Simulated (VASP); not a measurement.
# ZnS in VASP: a series of runs

Runs on ZnS. Level: PBE. Tasks: relaxation of the atoms.

Program: VASP 6.6.1. These are calculated values, not measurements. Logs are shortened: lines on timing, memory, paths and dates and some standing lists are left out, and cuts for length are marked.

## (1) The cell of the first run

The structure is hexagonal, space group P6_3mc (No. 186). The conventional cell has a = 3.820 Å, b = 3.820 Å, c = 25.958 Å, α = 90.00°, β = 90.00°, γ = 120.00°. Zn (site symmetry 3m) has 4 S at 2.35 to 2.43 Å within 3.1 Å. Within 3.1 Å of Zn (site symmetry 3m) lie 4 S at 2.35 to 2.43 Å. Within 3.1 Å of Zn (site symmetry 3m) lie 4 S at 2.35 to 2.43 Å. Within 3.1 Å of Zn (site symmetry 3m) lie 4 S at 2.35 to 2.44 Å. Within 3.1 Å of S (site symmetry 3m) lie 4 Zn at 2.35 to 2.43 Å. Within 3.1 Å of S (site symmetry 3m) lie 4 Zn at 2.35 to 2.43 Å. S (site symmetry 3m) has 4 Zn at 2.35 to 2.43 Å within 3.1 Å. Within 3.1 Å of S (site symmetry 3m) lie 4 Zn at 2.35 to 2.44 Å.

## (2) Relaxation of the atoms, PBE (z stretched by +4 %)

INCAR

```
SYSTEM = ZnS
PREC = Accurate
ENCUT = 520
EDIFF = 1E-7
ISMEAR = -1
SIGMA = 0.02
LREAL = Auto
LASPH = .True.
NELM = 80
ALGO = Normal
ISIF = 2
LWAVE = .False.
LCHARG = .False.
GGA = PE
IBRION = 2
NSW = 80
EDIFFG = -0.02
LUSENCCL = .False.
```

KPOINTS

```
Automatic mesh
0
Gamma
  8 8 2
  0 0 0
```

POSCAR

```
ZnS
1.0
    3.8200000000      0.0000000000      0.0000000000
   -1.9100000000      3.3082170425      0.0000000000
    0.0000000000      0.0000000000     25.9584000000
Zn S
8 8
Direct
    0.0000000000      0.0000000000      0.0000026567
    0.0000000000      0.0000000000      0.5000026567
    0.3333333333      0.6666666667      0.1249281714
    0.6666666667      0.3333333333      0.6249281714
    0.3333333333      0.6666666667      0.3750898986
    0.6666666667      0.3333333333      0.8750898986
    0.3333333333      0.6666666667      0.7500146005
    0.6666666667      0.3333333333      0.2500146005
    0.0000000000      0.0000000000      0.0937606621
    0.0000000000      0.0000000000      0.5937606621
    0.3333333333      0.6666666667      0.2186851917
    0.6666666667      0.3333333333      0.7186851917
    0.3333333333      0.6666666667      0.4688336000
    0.6666666667      0.3333333333      0.9688336000
    0.3333333333      0.6666666667      0.8438852190
    0.6666666667      0.3333333333      0.3438852190
```

Potentials or basis: VASP PAW PBE potentials, release 64 (Zn, S).

On the command line:

```bash
$ cat potpaw_PBE.64/Zn/POTCAR potpaw_PBE.64/S/POTCAR > POTCAR
$ mpirun -np 1 vasp_std > vasp.out
```

OUTCAR:

```text
SYSTEM = ZnS
   PREC = Accurate
   ENCUT = 520
   EDIFF = 1E-7
   ISMEAR = -1
   LREAL = Auto
   LASPH = .True.
   NELM = 80
   ISIF = 2
   GGA = PE
   IBRION = 2
   NSW = 80
   EDIFFG = -0.02

 ion  position               nearest neighbor table
   1  0.000  0.000  0.000-  14 2.35  14 2.35  14 2.35   9 2.43
   2  0.000  0.000  0.500-  13 2.35  13 2.35  13 2.35  10 2.43
   3  0.333  0.667  0.125-   9 2.35   9 2.35   9 2.35  11 2.43
   4  0.667  0.333  0.625-  10 2.35  10 2.35  10 2.35  12 2.43
   5  0.333  0.667  0.375-  16 2.35  16 2.35  16 2.35  13 2.43
   6  0.667  0.333  0.875-  15 2.35  15 2.35  15 2.35  14 2.43
[... 8 lines left out ...]
  15  0.333  0.667  0.844-   6 2.35   6 2.35   6 2.35   7 2.44
  16  0.667  0.333  0.344-   5 2.35   5 2.35   5 2.35   8 2.44

  LATTYP: Found a hexagonal cell.
 ALAT       =     3.8200000000
 C/A-ratio  =     6.7953926702

  Lattice vectors:

 A1 = (   3.8200000000,   0.0000000000,   0.0000000000)
 A2 = (  -1.9100000000,   3.3082170425,   0.0000000000)
 A3 = (   0.0000000000,   0.0000000000,  25.9584000000)

Analysis of symmetry for initial positions (statically):
=====================================================================
 Subroutine PRICEL returns:
 Original cell was already a primitive cell.

 Routine SETGRP: Setting up the symmetry group for a
 hexagonal supercell.

 Subroutine GETGRP returns: Found 12 space group operations
 (whereof  6 operations were pure point group operations)
 out of a pool of 24 trial point group operations.

The static configuration has the point symmetry C_3v.
 The point group associated with its full space group is C_6v.

Analysis of symmetry for dynamics (positions and initial velocities):
=====================================================================
 Subroutine PRICEL returns:
 Original cell was already a primitive cell.

 Routine SETGRP: Setting up the symmetry group for a
 hexagonal supercell.

 Subroutine GETGRP returns: Found 12 space group operations
 (whereof  6 operations were pure point group operations)
 out of a pool of 24 trial point group operations.

The dynamic configuration has the point symmetry C_3v.
 The point group associated with its full space group is C_6v.

 Subroutine INISYM returns: Found 12 space group operations
 (whereof  6 operations are pure point group operations),
 and found     1 'primitive' translations

----------------------------------------------------------------------------------------

                                     Primitive cell

  volume of cell :     328.0464

  direct lattice vectors                    reciprocal lattice vectors
     3.820000000  0.000000000  0.000000000     0.261780105  0.151138814 -0.000000000
    -1.910000000  3.308217042  0.000000000     0.000000000  0.302277628  0.000000000
     0.000000000  0.000000000 25.958400000     0.000000000 -0.000000000  0.038523176

  length of vectors
     3.820000000  3.820000000 25.958400000     0.302277628  0.302277628  0.038523176

  position of ions in fractional coordinates (direct lattice)
     0.000000000  0.000000000  0.000002657
     0.000000000  0.000000000  0.500002657
     0.333333333  0.666666667  0.124928171
     0.666666667  0.333333333  0.624928171
     0.333333333  0.666666667  0.375089899
     0.666666667  0.333333333  0.875089899
[... 8 lines left out ...]
     0.333333333  0.666666667  0.843885219
     0.666666667  0.333333333  0.343885219

  ion indices of the primitive-cell ions
   primitive index   ion index
                 1           1
                 2           2
                 3           3
                 4           4
                 5           5
                 6           6
[... 8 lines left out ...]
                15          15
                16          16

----------------------------------------------------------------------------------------

 KPOINTS: Automatic mesh

Automatic generation of k-mesh.
 Grid dimensions read from file:
 generate k-points for:    8    8    2

 Generating k-lattice:

  Cartesian coordinates                     Fractional coordinates (reciprocal lattice)
     0.032722513  0.018892352 -0.000000000     0.125000000  0.000000000  0.000000000
     0.000000000  0.037784703  0.000000000     0.000000000  0.125000000  0.000000000
     0.000000000 -0.000000000  0.019261588     0.000000000  0.000000000  0.500000000

  Length of vectors
     0.037784703  0.037784703  0.019261588

  Shift w.r.t. Gamma in fractional coordinates (k-lattice)
     0.000000000  0.000000000  0.000000000

 Subroutine IBZKPT returns following result:
 ===========================================

 Found     20 irreducible k-points:

 Following reciprocal coordinates:
            Coordinates               Weight
  0.000000  0.000000  0.000000      1.000000
  0.125000  0.000000  0.000000      6.000000
  0.250000  0.000000  0.000000      6.000000
  0.375000  0.000000  0.000000      6.000000
  0.500000  0.000000  0.000000      3.000000
[... 55 lines left out ...]
  energy-cutoff  :      520.00
  volume of cell :      328.05
 maximum number of plane-waves:      8876
   NGX = 15   NGY = 15   NGZ = 97

--------------------------------------- Ionic step        1  -------------------------------------------

 number of electron     144.0000055 magnetization

 Free energy of the ion-electron system (eV)
  ---------------------------------------------------
  ext. energy  EPLUGINS =         0.00000000
  ---------------------------------------------------
  free energy    TOTEN  =       -54.68133786 eV

  energy without entropy =      -54.68133786  energy(sigma->0) =      -54.68133786

------------------------ aborting loop because EDIFF is reached ----------------------------------------

  FORCE on cell =-STRESS in cart. coord.  units (eV):
  Direction    XX          YY          ZZ          XY          YZ          ZX
  --------------------------------------------------------------------------------------
  -------------------------------------------------------------------------------------
  Total        1.5477014      1.5477014     -7.5779304      0.0000000     -0.0000000     -0.0000000
  in kB        7.5589675      7.5589675    -37.0105820      0.0000000     -0.0000000     -0.0000000
  external PRESSURE =      -7.2975490 kB  Pullay stress =       0.0000000 kB

 VOLUME and BASIS-vectors are now :
 -----------------------------------------------------------------------------
  energy-cutoff  :      520.00
  volume of cell :      328.05
      direct lattice vectors                 reciprocal lattice vectors
     3.820000000  0.000000000  0.000000000     0.261780105  0.151138814 -0.000000000
    -1.910000000  3.308217042  0.000000000     0.000000000  0.302277628  0.000000000
     0.000000000  0.000000000 25.958400000     0.000000000 -0.000000000  0.038523176
[... 58 lines left out ...]
      1.91000      1.10274     22.72404        -0.000000      0.000000      0.100332
[... 8 lines left out ...]
     -0.00000      2.20548     21.89803         0.000000     -0.000000     -0.098391
      1.91000      1.10274      8.91883        -0.000000     -0.000000     -0.098391
 -----------------------------------------------------------------------------------
    total drift:                               -0.000002     -0.000004     -0.008904

  FREE ENERGIE OF THE ION-ELECTRON SYSTEM (eV)
  ---------------------------------------------------
  free  energy   TOTEN  =       -54.6986690976 eV

  energy  without entropy=      -54.6986690976  energy(sigma->0) =      -54.69866910

--------------------------------------- Ionic step        3  -------------------------------------------

 number of electron     143.9999959 magnetization

 Free energy of the ion-electron system (eV)
  ---------------------------------------------------
  ext. energy  EPLUGINS =         0.00000000
  ---------------------------------------------------
  free energy    TOTEN  =       -54.70762729 eV

  energy without entropy =      -54.70762729  energy(sigma->0) =      -54.70762729

 E-fermi :   2.2791     XC(G=0):  -9.4504

 val. band max:        1.8268674439   @ k =   0.0000   0.0000   0.0000
 cond. band min:       3.6864931444   @ k =   0.0000   0.0000   0.0000
 fundamental gap:      1.8596257005
 Fermi energy:         2.2791316317

 k-point     1 :       0.0000    0.0000    0.0000
  band No.  band energies     occupation
      1     -11.1223      2.00000
      2     -11.0243      2.00000
      3     -11.0177      2.00000
      4     -10.7599      2.00000
      5     -10.7561      2.00000
      6     -10.4667      2.00000
[... 1729 lines left out ...]
     83       7.7848      0.00000
     84       7.7848      0.00000
 [bands above 84 left out]

------------------------ aborting loop because EDIFF is reached ----------------------------------------

  FORCE on cell =-STRESS in cart. coord.  units (eV):
  Direction    XX          YY          ZZ          XY          YZ          ZX
  --------------------------------------------------------------------------------------
  -------------------------------------------------------------------------------------
  Total        0.4255294      0.4255294     -6.8942816      0.0000000     -0.0000000      0.0000000
  in kB        2.0782837      2.0782837    -33.6716441      0.0000000     -0.0000000      0.0000000
  external PRESSURE =      -9.8383589 kB  Pullay stress =       0.0000000 kB

 VOLUME and BASIS-vectors are now :
 -----------------------------------------------------------------------------
  energy-cutoff  :      520.00
  volume of cell :      328.05
      direct lattice vectors                 reciprocal lattice vectors
     3.820000000  0.000000000  0.000000000     0.261780105  0.151138814 -0.000000000
    -1.910000000  3.308217042  0.000000000     0.000000000  0.302277628  0.000000000
     0.000000000  0.000000000 25.958400000     0.000000000 -0.000000000  0.038523176
[... 4 lines left out ...]
     -0.00000      0.00000     12.99953        -0.000000     -0.000000     -0.008796
     -0.00000      2.20548      3.26347         0.000000      0.000000     -0.008033
      1.91000      1.10274     16.24267        -0.000000      0.000000     -0.008033
     -0.00000      2.20548      9.75680        -0.000000      0.000000     -0.009202
      1.91000      1.10274     22.73600         0.000000     -0.000000     -0.009202
[... 8 lines left out ...]
     -0.00000      2.20548     21.88641         0.000000      0.000000     -0.000834
      1.91000      1.10274      8.90721        -0.000000     -0.000000     -0.000834
 -----------------------------------------------------------------------------------
    total drift:                               -0.000002     -0.000004     -0.014616

  FREE ENERGIE OF THE ION-ELECTRON SYSTEM (eV)
  ---------------------------------------------------
  free  energy   TOTEN  =       -54.7076272856 eV

  energy  without entropy=      -54.7076272856  energy(sigma->0) =      -54.70762729

 reached required accuracy - stopping structural energy minimisation
```

Wall time 9.2 min (1 × NVIDIA H100 80GB with 1 thread of AMD EPYC 7R13 (Zen 3), shared host); peak memory 1.6 GiB.

What came out:

```
Free energy                  : -54.7076 eV
Energy gained by relaxing    : 1.6 meV/atom
Ionic steps                  : 3
Pressure after relaxing      : -1.0 GPa
Largest force after relaxing : 0.015 eV/Å
Band gap on the k mesh       : 1.86 eV
```

Forces in eV/Å, atoms in the order of the input:
```
Zn   0.000  0.000 -0.009
Zn   0.000  0.000 -0.009
Zn   0.000  0.000 -0.008
Zn   0.000  0.000 -0.008
Zn   0.000  0.000 -0.009
Zn   0.000  0.000 -0.009
Zn   0.000  0.000 -0.003
Zn   0.000  0.000 -0.003
S    0.000  0.000  0.005
S    0.000  0.000  0.005
S    0.000  0.000  0.010
S    0.000  0.000  0.010
S    0.000  0.000  0.015
S    0.000  0.000  0.015
S    0.000  0.000 -0.001
S    0.000  0.000 -0.001
```

Step by step:
| step | energy change (eV) | largest force (eV/Å) | pressure (GPa) |
| --- | --- | --- | --- |
| 1 | 0.0000 | 0.1748 | -0.73 |
| 2 | -0.0173 | 0.1022 | -0.89 |
| 3 | -0.0263 | 0.0146 | -0.98 |

Final structure:
```
CELL_PARAMETERS angstrom
3.82000 0.00000 0.00000
-1.91000 3.30822 0.00000
0.00000 0.00000 25.95840
ATOMIC_POSITIONS crystal
Zn 0.00000 0.00000 0.00078
Zn 0.00000 0.00000 0.50078
Zn 0.33333 0.66667 0.12572
Zn 0.66667 0.33333 0.62572
Zn 0.33333 0.66667 0.37586
Zn 0.66667 0.33333 0.87586
Zn 0.33333 0.66667 0.75075
Zn 0.66667 0.33333 0.25075
S 0.00000 0.00000 0.09300
S 0.00000 0.00000 0.59300
S 0.33333 0.66667 0.21792
S 0.66667 0.33333 0.71792
S 0.33333 0.66667 0.46803
S 0.66667 0.33333 0.96803
S 0.33333 0.66667 0.84313
S 0.66667 0.33333 0.34313
```

Levels at points of the mesh, in eV from the valence-band top:
```csv
k point,band 69,band 70,band 71,band 72,band 73,band 74,band 75,band 76
"(0.00, 0.00, 0.00)",-0.12,-0.12,0.00,0.00,1.86,2.74,2.80,3.39
"(0.50, 0.00, 0.00)",-1.13,-1.04,-1.04,-0.84,3.11,3.22,3.72,3.78
"(0.00, 0.00, 0.50)",-0.03,-0.03,-0.03,-0.03,2.18,2.18,3.25,3.25
"(0.50, 0.00, 0.50)",-1.23,-1.23,-0.90,-0.90,3.25,3.25,3.49,3.49
```

Caveat: the cell differs from its parent crystal (z stretched by +4 %).

## (3) Relaxation of the atoms, PBE (x stretched by +3 %)

INCAR

```
PREC     = Accurate       # precision mode
ENCUT    = 520            # plane-wave cutoff, eV
EDIFF    = 1E-7           # SCF threshold, eV
ISMEAR   = -1             # smearing method
SIGMA    = 0.02           # smearing width, eV
LREAL    = Auto         
LASPH    = T              # aspherical terms in the spheres
NELM     = 60             # most SCF steps
ALGO     = Normal         # electronic algorithm
ISIF     = 2              # what is computed and relaxed
LWAVE    = F              # write WAVECAR
LCHARG   = F              # write CHGCAR
GGA      = PE             # functional
IBRION   = 2              # ionic algorithm
NSW      = 80             # ionic steps
EDIFFG   = -0.02          # ionic threshold
LUSENCCL = F
```

KPOINTS

```
regular mesh
0
Gamma
  8 8 2
```

Edit POSCAR of step 2 so:

```diff
@@ -2,5 +2,5 @@
 1.0
-    3.8200000000      0.0000000000      0.0000000000
-   -1.9100000000      3.3082170425      0.0000000000
-    0.0000000000      0.0000000000     25.9584000000
+    3.9346000000      0.0000000000      0.0000000000
+   -1.9673000000      3.3082170425      0.0000000000
+    0.0000000000      0.0000000000     24.9600000000
 Zn S
```

Potentials or basis: VASP PAW PBE potentials, release 64 (Zn, S).

On the command line:

```bash
$ cat potpaw_PBE.64/Zn/POTCAR potpaw_PBE.64/S/POTCAR > POTCAR
$ mpirun -np 1 vasp_std > vasp.out
```

It took 34 min on 1 × NVIDIA H100 80GB with 1 thread of AMD EPYC 7R13 (Zen 3), shared host; peak memory 1.8 GiB.

The run converged. Its results:

```yaml
Free_energy: -54.7671 eV
Energy_gained_by_relaxing: 1.0 meV/atom
Ionic_steps: 4
Pressure_after_relaxing: -0.3 GPa
Largest_force_after_relaxing: 0.020 eV/Å
Band_gap_on_the_k_mesh: 1.96 eV
```

Forces on the atoms (eV/Å):
```
Zn   0.000  0.000 -0.003
Zn   0.000  0.000 -0.003
Zn   0.000  0.001 -0.008
Zn   0.000 -0.001 -0.008
Zn   0.000  0.020 -0.001
Zn   0.000 -0.020 -0.001
Zn   0.000 -0.008  0.000
Zn   0.000  0.008  0.000
S    0.000  0.002  0.002
S    0.000 -0.002  0.002
S    0.000  0.007  0.004
S    0.000 -0.007  0.004
S    0.000  0.002  0.005
S    0.000 -0.002  0.005
S    0.000 -0.017  0.001
S    0.000  0.017  0.001
```

Stress tensor (GPa, compression positive):
```
-1.85  0.00  0.00
 0.00  0.25  0.00
 0.00  0.00  0.62
```

Step by step:
```csv
step,energy change (eV),largest force (eV/Å),pressure (GPa)
1,0.0000,0.1850,-0.29
2,-0.0119,0.1005,-0.29
3,-0.0159,0.0227,-0.33
4,-0.0159,0.0199,-0.33
```

Final structure:
```cif
data_structure
_symmetry_space_group_name_H-M 'P 1'
_symmetry_Int_Tables_number 1
_cell_length_a 3.9346
_cell_length_b 3.8490
_cell_length_c 24.9600
_cell_angle_alpha 90.000
_cell_angle_beta 90.000
_cell_angle_gamma 120.739
_cell_volume 324.89
loop_
_atom_site_label
_atom_site_type_symbol
_atom_site_fract_x
_atom_site_fract_y
_atom_site_fract_z
_atom_site_occupancy
Zn1 Zn 0.00165 0.00330 0.99972 1
Zn2 Zn 0.99835 0.99670 0.49972 1
Zn3 Zn 0.33497 0.66994 0.12464 1
Zn4 Zn 0.66503 0.33006 0.62464 1
Zn5 Zn 0.33163 0.66327 0.37481 1
Zn6 Zn 0.66837 0.33673 0.87481 1
Zn7 Zn 0.33178 0.66356 0.74972 1
Zn8 Zn 0.66822 0.33644 0.24972 1
S1 S 0.99835 0.99671 0.09405 1
S2 S 0.00165 0.00329 0.59405 1
S3 S 0.33169 0.66338 0.21894 1
S4 S 0.66831 0.33662 0.71894 1
S5 S 0.33502 0.67003 0.46911 1
S6 S 0.66498 0.32997 0.96911 1
S7 S 0.33099 0.66198 0.84421 1
S8 S 0.66901 0.33802 0.34421 1
```

Levels at points of the mesh, in eV from the valence-band top:
```tsv
k point	band 68	band 69	band 70	band 71	band 72	band 73	band 74	band 75	band 76	band 77
(0.00, 0.00, 0.00)	-0.15	-0.14	-0.12	-0.01	0.00	1.96	2.74	2.82	3.02	3.08
(0.50, 0.00, 0.00)	-1.21	-1.04	-1.04	-0.96	-0.82	3.35	3.41	3.72	3.88	3.93
(0.00, 0.50, 0.00)	-1.22	-1.22	-1.21	-0.99	-0.96	3.14	3.26	3.41	3.57	3.64
(0.00, 0.00, 0.50)	-0.29	-0.16	-0.16	-0.04	-0.04	2.25	2.25	3.04	3.04	3.15
(0.50, 0.00, 0.50)	-1.27	-1.07	-1.07	-0.87	-0.87	3.48	3.48	3.63	3.63	3.95
(0.00, 0.50, 0.50)	-1.46	-1.07	-1.07	-1.05	-1.05	3.26	3.26	3.42	3.42	3.68
```

Caveat: the cell differs from its parent crystal (x stretched by +3 %).
